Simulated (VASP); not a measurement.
# CdSe: single point with HSE06

The system is CdSe.

```
CELL_PARAMETERS angstrom
-0.02050 3.06262 3.06262
3.06262 -0.02050 3.06262
3.06262 3.06262 -0.02050
ATOMIC_POSITIONS crystal
Cd 0.99929 0.99929 0.99929
Se 0.25071 0.25071 0.25071
```

This cell differs from its parent crystal: epitaxial 111 strain +0.5%.

```
Program             : VASP 6.6.1
Task                : single point
Functional          : HSE06
Potentials or basis : VASP PAW PBE potentials, release 64 (Cd, Se)
Cutoff              : 520 eV
k mesh              : 6 × 6 × 6
Occupations         : gaussian, width 0.01 eV
Spin                : no spin polarisation
```

```yaml
Pressure: 0.1 GPa
Band_gap_on_the_k_mesh: 1.44 eV
```

Forces on the atoms (eV/Å):
```
Cd   0.002  0.002  0.002
Se  -0.002 -0.002 -0.002
```

Stress tensor (GPa, compression positive):
```
0.13 0.15 0.15
0.15 0.13 0.15
0.15 0.15 0.13
```

Levels at points of the mesh, in eV from the valence-band top:
```
           k point  band 5  band 6  band 7  band 8  band 9  band 10  band 11  band 12  band 13  band 14
(0.00, 0.00, 0.00)   -8.73   -8.73   -0.04   -0.04    0.00     1.44     6.91     6.91     7.02    10.84
(0.50, 0.00, 0.00)   -8.71   -8.42   -4.52   -0.79   -0.75     3.33     7.44     7.45     8.37    11.07
(0.50, 0.50, 0.00)   -8.68   -8.34   -4.22   -1.93   -1.87     3.97     4.69    10.13    11.36    11.37
(0.50, 0.50, 0.50)   -8.71   -8.41   -4.49   -0.81   -0.81     3.24     7.37     7.37     8.40    11.06
```

Run time: 53 min on 2 MPI ranks on Intel(R) Xeon(R) 6975P-C (Granite Rapids) (shared host), peak memory 0.32 GiB a rank.

Caveat: the cell differs from its parent crystal (epitaxial 111 strain +0.5%); the structure was generated, so it needn't be the stable form of CdSe; the PAW data sets were made with another functional, which shifts forces and pressure a little.
